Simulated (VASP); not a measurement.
Crystal: MoH3.

```
H Mo
1.0
     3.78687    0.00000    0.00000
     0.00000    3.78687    0.00000
     0.00000    0.00000    3.40985
H Mo
3 1
Direct
  0.50000 0.50000 0.50000
  0.00000 0.00000 0.50000
  0.50000 0.50000 0.00000
  0.00000 0.00000 0.00000
```

The cell was generated, and may not be a known phase.

* Program: VASP 6.6.1
* Task: relaxation of cell and atoms
* Functional: PBE
* Potentials or basis: VASP PAW PBE potentials, release 64 (H, Mo_sv)
* Cutoff: 500 eV
* k mesh: 4 × 4 × 4
* Occupations: gaussian, width 0.15 eV
* Spin: no spin polarisation

At the start: pressure -16.8 GPa; volume 12.22 Å³/atom.

Question: How do energy, volume and symmetry change on relaxing?

Answer: Over 11 steps the energy falls by 865.5 meV/atom and the volume is 6.91 Å³/atom (-43.5 %); space group P4/mmm (No. 123, to 0.1 Å) before and after.

Step by step:
| step | energy change (eV) | largest force (eV/Å) | pressure (GPa) | volume (Å³) |
| --- | --- | --- | --- | --- |
| 1 | 0.0000 | 0.0000 | -16.83 | 48.90 |
| 2 | -1.2299 | 0.0000 | -17.29 | 40.30 |
| 3 | -1.7672 | 0.0000 | 93.30 | 20.08 |
| 4 | -2.4766 | 0.0000 | -9.70 | 32.19 |
| 5 | -3.0169 | 0.0000 | 16.73 | 25.73 |
| 6 | -3.0886 | 0.0000 | 32.01 | 23.83 |
| 7 | -3.2586 | 0.0000 | 21.68 | 24.71 |
| 8 | -3.4509 | 0.0000 | 2.72 | 27.15 |
| 9 | -3.4569 | 0.0000 | -0.96 | 27.78 |
| 10 | -3.4569 | 0.0000 | -0.61 | 27.71 |
| 11 | -3.4619 | 0.0000 | -0.09 | 27.63 |

Final structure:
```yaml
crystal:
  lattice:
    - [2.79692, 0.00000, 0.00000]
    - [0.00000, 2.79692, 0.00000]
    - [0.00000, 0.00000, 3.53167]
  atoms:
    - { symbol: H, position: [0.50000, 0.50000, 0.50000] }
    - { symbol: H, position: [0.00000, 0.00000, 0.50000] }
    - { symbol: H, position: [0.50000, 0.50000, 0.00000] }
    - { symbol: Mo, position: [0.00000, 0.00000, 0.00000] }
```

Caveat: the k points lie up to 0.56 Å⁻¹ apart in the final cell, too coarse for converged energies and pressures of a metal; the volume moved by over 15 % at a fixed basis, so the end points are rough; an odd number of electrons without spin polarisation forces a metal; a magnetic or distorted state may lie lower.

Timing: the PBE cell relaxation behind this (4 atoms in its input) took 60 s on one MPI rank of Intel Xeon 8481C. Launch command: `mpirun -np 1 vasp_std > vasp.out`. The host was shared, so the time is rough.
